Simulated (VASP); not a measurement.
Set up this calculation in VASP 6.6.1, as the native input.

| Item | Value |
| --- | --- |
| Task | single point |
| Functional | PBE |
| Potentials or basis | VASP PAW PBE potentials, release 64 (Cr_pv) |
| Cutoff | 520 eV |
| k mesh | 21 × 21 × 6 |
| Occupations | gaussian, width 0.1 eV |
| Spin | no spin polarisation |
| Dipole correction | no |
| Further INCAR settings | ALGO = Fast; EDIFF = 1e-07; NBANDS = 32 |

The structure of Cr lies in POSCAR:

```
Cr
1.0
    2.4971888357      0.0000000000      0.0000000000
   -1.2485944178      2.1626289697      0.0000000000
    0.0000000000      0.0000000000      8.8119951549
Cr
4
Direct
    0.0000000000      0.0000000000      0.0000000000
    0.0000000000      0.0000000000      0.5000000000
    0.3333333333      0.6666666667      0.7500000000
    0.6666666667      0.3333333333      0.2500000000
```

This isn't the form of Cr at room conditions, which is bcc.

These files were run (other wordings do the same):

INCAR

```
ALGO = Fast ; EDIFF = 1E-7
ENCUT = 520 ; GGA = PE
ISIF = 2 ; ISMEAR = 0
LASPH = T ; LCHARG = T
LELF = T ; LREAL = F
LVHAR = T ; LWAVE = F
NBANDS = 32 ; NELM = 60
PREC = Accurate ; SIGMA = 0.1
```

KPOINTS

```
k-points
0
Gamma
  21 21 6
```

Potentials or basis: VASP PAW PBE potentials, release 64 (Cr_pv).

Run with:

```sh
$ cat potpaw_PBE.64/Cr_pv/POTCAR > POTCAR
$ mpirun -np 1 vasp_std > vasp.out
```

Results of the run:

```json
{"Pressure": "-0.4 GPa", "Band gap on the k mesh": "zero (bands 24 and 25 overlap by 1.26 eV)"}
```

Caveat: the run has no spin polarisation.

It took 6.3 min on 1 thread of AMD EPYC 9R45 96-Core Processor (Zen 5) (shared host), peak memory 0.29 GiB.
